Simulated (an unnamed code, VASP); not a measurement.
# Mo in VASP and in the unnamed code

INCAR

```
SYSTEM = Mo
ALGO = Normal ; EDIFF = 1E-7
ENCUT = 520 ; GGA = RE
ISIF = 2 ; ISMEAR = -1
LASPH = .True. ; LCHARG = .False.
LREAL = .False. ; LWAVE = .False.
NBANDS = 28 ; NELM = 80
PREC = Accurate ; SIGMA = 0.1
```

KPOINTS

```
k-points
0
Gamma
  9 9 14
  0 0 0
```

File POSCAR:

```
Mo
1.0
    4.7457864750      0.0000000000      0.0000000000
   -2.3728932375      4.1099716483      0.0000000000
    0.0000000000      0.0000000000      2.6054965727
Mo
3
Direct
    0.0000000000      1.0000000000      0.0000000000
    0.3333333333      0.6666666667      0.5000000000
    0.6666666667      0.3333333333      0.5000000000
```

Input for the unnamed code:

```yaml
crystal:
  lattice:
    - [4.745786475, 0.0, 0.0]
    - [-2.3728932375, 4.1099716483, 0.0]
    - [0.0, 0.0, 2.6054965727]
  atoms:
    - { symbol: Mo, position: [0.0, 1.0, 0.0] }
    - { symbol: Mo, position: [0.3333333333, 0.6666666667, 0.5] }
    - { symbol: Mo, position: [0.6666666667, 0.3333333333, 0.5] }
hamiltonian:
  xc: revpbe
  pseudopotentials:
    kind: paw
    paw:
      Mo: "pseudopotentials/Mo.paw"
basis:
  ecutwfc: 420
  fft_grid_basis: typed
kpoints:
  mp_grid: { grid: [9, 9, 14], shift: [0, 0, 0] }
magnetization:
  spin_polarized: false
scf:
  occupations: { method: fermi_dirac, width: 0.1 }
  lower_state_search: "off"
output:
  stress: true
```

Alike in both runs: task single point; functional revPBE; k mesh 9 × 9 × 14; occupations fermi-dirac, width 0.1 eV; no spin polarisation.

|  | VASP | unnamed code |
| --- | --- | --- |
| version | VASP 6.6.1 | unnamed code |
| potentials or method | VASP PAW PBE potentials, release 64 (Mo_sv) | plane waves (420 eV) with PAW, scalar-relativistic |
| plane-wave cutoff (eV) | 520 | 420 |
| valence electrons in the cell | 42 | 42 |

```tsv
	VASP	unnamed code	unnamed code less VASP
pressure (GPa)	-7.9	-8.2	-0.39
traceless stress, the component that is largest in VASP (GPa)	-1.38	-1.47	-0.088
```

VASP's potentials were made for PBE, not for revPBE.
